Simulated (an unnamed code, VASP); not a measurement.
**Two plane-wave programs on Zn4SeS3**

INCAR

```
SYSTEM = Zn4SeS3
PREC = Accurate
ENCUT = 520
EDIFF = 1E-6
ISMEAR = 0
SIGMA = 0.02
LREAL = .False.
LASPH = .True.
NELM = 80
ALGO = Normal
ISIF = 2
LWAVE = .False.
LCHARG = .False.
GGA = PE
IBRION = 2
NSW = 50
EDIFFG = -0.01
KPAR = 4
```

File KPOINTS:

```
regular mesh
0
Gamma
  6 6 6
  0 0 0
```

File POSCAR:

```
Zn4SeS3
1.0
    5.4598584109      0.0000000000      0.0000000000
    0.0000000000      5.4598584109      0.0000000000
    0.0000000000      0.0000000000      5.4598584109
Zn Se S
4 1 3
Direct
    0.7436060000      0.7436060000      0.7436060000
    0.7436060000      0.2563940000      0.2563940000
    0.2563940000      0.7436060000      0.2563940000
    0.2563940000      0.2563940000      0.7436060000
    0.0000000000      0.0000000000      0.0000000000
    0.5000000000      0.5000000000      0.0000000000
    0.5000000000      0.0000000000      0.5000000000
    0.0000000000      0.5000000000      0.5000000000
```

Input for the unnamed code:

```yaml
crystal:
  lattice:
    - [5.4598584109, 0.0, 0.0]
    - [0.0, 5.4598584109, 0.0]
    - [0.0, 0.0, 5.4598584109]
  atoms:
    - { symbol: Zn, position: [0.743606, 0.743606, 0.743606] }
    - { symbol: Zn, position: [0.743606, 0.256394, 0.256394] }
    - { symbol: Zn, position: [0.256394, 0.743606, 0.256394] }
    - { symbol: Zn, position: [0.256394, 0.256394, 0.743606] }
    - { symbol: Se, position: [0.0, 0.0, 0.0] }
    - { symbol: S, position: [0.5, 0.5, 0.0] }
    - { symbol: S, position: [0.5, 0.0, 0.5] }
    - { symbol: S, position: [0.0, 0.5, 0.5] }
basis:
  ecutwfc: 420
kpoints:
  mp_grid: { grid: [6, 6, 6] }
hamiltonian:
  xc: pbe
scf:
  occupations: { method: gaussian, width: 0.02 }
output:
  forces: true
  stress: true
  eigenvalues: true
relax:
  adjacent_minimum: "off"
  f_tol: 0.01
  max_steps: 30
```

Alike in both runs: task relaxation of the atoms; functional PBE; k mesh 6 × 6 × 6; occupations gaussian, width 0.02 eV; no spin polarisation.

```csv
,VASP,unnamed code
version,VASP 6.6.1,unnamed code
potentials or method,"VASP PAW PBE potentials, release 64 (Zn, Se, S)","scalar-relativistic, plane waves, PAW"
plane-wave cutoff (eV),520,420
valence electrons in the cell,72,82
```

|  | VASP | unnamed code | unnamed code less VASP |
| --- | --- | --- | --- |
| gap on the k mesh at the Fermi level, each at its own relaxed structure (eV) | 1.85 | 1.85 | -0.002 |

VASP's potentials hold 72 valence electrons a cell and the unnamed code's 82, so a difference there can come from the potentials and not from the codes. The unnamed code's warnings: stress scf threshold loose.

Run times:

|  | unnamed code | VASP |
| --- | --- | --- |
| wall time | 8.3 s | not given |
| run on | 4 threads | 4 cores (one MPI rank each) |
| processor | Arm Neoverse V2 | Intel Xeon Platinum 8259CL (Skylake/Cascade Lake) |
| launch command | `dft run input.yaml --threads 4 --pin off --max-ram 8192MiB --backend cpu --events-out ev --progress --plain --runs-dir out` | `mpirun -np 4 vasp_std > vasp.out` |

Each run was timed once on a host shared with other jobs, which can slow it. The unnamed code's time covers its whole relaxation, of 2 steps. The unnamed code was a development build. These times show the scale of the cost.
